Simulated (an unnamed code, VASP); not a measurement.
# SiSnF2: VASP beside the unnamed code

```
CELL_PARAMETERS angstrom
4.41596 0.00000 0.00000
-2.20798 3.82433 0.00000
0.00000 0.00000 32.00507
ATOMIC_POSITIONS crystal
Si 0.33333 0.66667 0.32299
Sn 0.66667 0.33333 0.30219
F 0.33333 0.66667 0.37358
F 0.66667 0.33333 0.24213
```

Alike in both runs: task single point; functional r2SCAN; k mesh 6 × 6 × 1; no spin polarisation.

```csv
,VASP,unnamed code
version,VASP 6.6.1,unnamed code
potentials or method,"VASP PAW PBE potentials, release 64 (Si, Sn_d, F)","plane waves, PAW"
plane-wave cutoff (eV),580,500
occupations,"gaussian, width 0.01 eV",fixed
valence electrons in the cell,32,32
```

```tsv
	VASP	unnamed code	unnamed code less VASP
gap on the k mesh at the Fermi level (eV)	0.61	0.62	+0.006
rms of the force components (eV/Å)	0.135	0.000	-0.1350
```

VASP's potentials were made for PBE, not for r2SCAN. Atom by atom the forces differ by 0.135 eV/Å (rms over components). One of these differences is far larger than is usual between the two programs; its cause wasn't traced.

How long it took:

- unnamed code: 22 s of wall time on 2 threads of an Arm Neoverse V1, started by `dft run input.yaml --threads 2 --pin off --max-ram 2764MiB --backend cpu --events-out ev --progress --plain --runs-dir out`.

Each time is that of a single run on a shared host, so it is rough. A run may also have computed things that aren't shown. The unnamed code was a development build.
